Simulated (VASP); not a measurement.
Input of a VASP 6.6.1 run:

Contents of INCAR:

```
ALGO = Normal
EDIFF = 1E-8
ENCUT = 600
GGA = PS
GGA_COMPAT = F
IBRION = 8
ISIF = 2
ISMEAR = -1
ISPIN = 2
LASPH = T
LCHARG = F
LMAXMIX = 4
LORBIT = 11
LREAL = F
LWAVE = F
MAGMOM = 2.7 1.8
NBANDS = 20
NELM = 200
NSW = 1
PREC = Accurate
SIGMA = 0.05
```

File KPOINTS:

```
k-points
0
Gamma
  12 12 12
```

Contents of POSCAR:

```
FeCo
1.0
    2.7737153955      0.0000000000      0.0000000000
    0.0000000000      2.7737153955      0.0000000000
    0.0000000000      0.0000000000      2.7737153955
Fe Co
1 1
Direct
    0.5000000000      0.5000000000      0.5000000000
    0.0000000000      0.0000000000      0.0000000000
```

Potentials or basis: VASP PAW PBE potentials, release 64 (Fe, Co).

Run with:

```bash
$ cat potpaw_PBE.64/Fe/POTCAR potpaw_PBE.64/Co/POTCAR > POTCAR
$ mpirun -np 1 vasp_std > vasp.out
```

(1) What does it give for the highest phonon frequency at Γ?

(2) Estimate the site moments.

(3) Estimate the net moment.

Results:

(1) 267 cm⁻¹.

(2) Fe +2.68; Co +1.74 μB.

(3) 4.44 μB per cell.

Caveat: the cell stands under pressure or tension, which shifts response properties.

Timing: the PBEsol phonon run behind this took 21 min of wall time on one MPI rank of virtual AMD Turin. The host was shared with other jobs.
